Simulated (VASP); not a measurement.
PbSe, 2 atoms in the cell. The structure is cubic, space group Fm-3m (No. 225). The conventional cell has a = 6.135 Å, b = 6.135 Å, c = 6.135 Å, α = 90.00°, β = 90.00°, γ = 90.00°. Pb (site symmetry m-3m) has 6 Se at 3.07 Å within 4.0 Å. Se (site symmetry m-3m) has 6 Pb at 3.07 Å within 4.0 Å. 

| Property | Result |
| --- | --- |
| Program | VASP 6.6.1 |
| Task | single point |
| Functional | PBE |
| Potentials or basis | VASP PAW PBE potentials, release 64 (Pb_d, Se) |
| Cutoff | 500 eV |
| k mesh | 6 × 6 × 6 |
| Occupations | methfessel-paxton, width 0.01 eV |
| Spin | no spin polarisation |
| Dipole correction | no |
| Further INCAR settings | ALGO = Normal; EDIFF = 1e-06; NBANDS = 17 |

Potentials or basis: VASP PAW PBE potentials, release 64 (Pb_d, Se).

Launch:

```console
$ cat potpaw_PBE.64/Pb_d/POTCAR potpaw_PBE.64/Se/POTCAR > POTCAR
$ mpirun -np 1 vasp_std > vasp.out
```

Hardware: 1 thread of Intel Xeon 8481C, with other jobs on the host.

Q: Estimate the wall time of this run.

A: Wall time 17 s on 1 thread of Intel Xeon 8481C, with other jobs on the host, peak memory 0.17 GiB. Counts: scf iterations 12, k points 16.
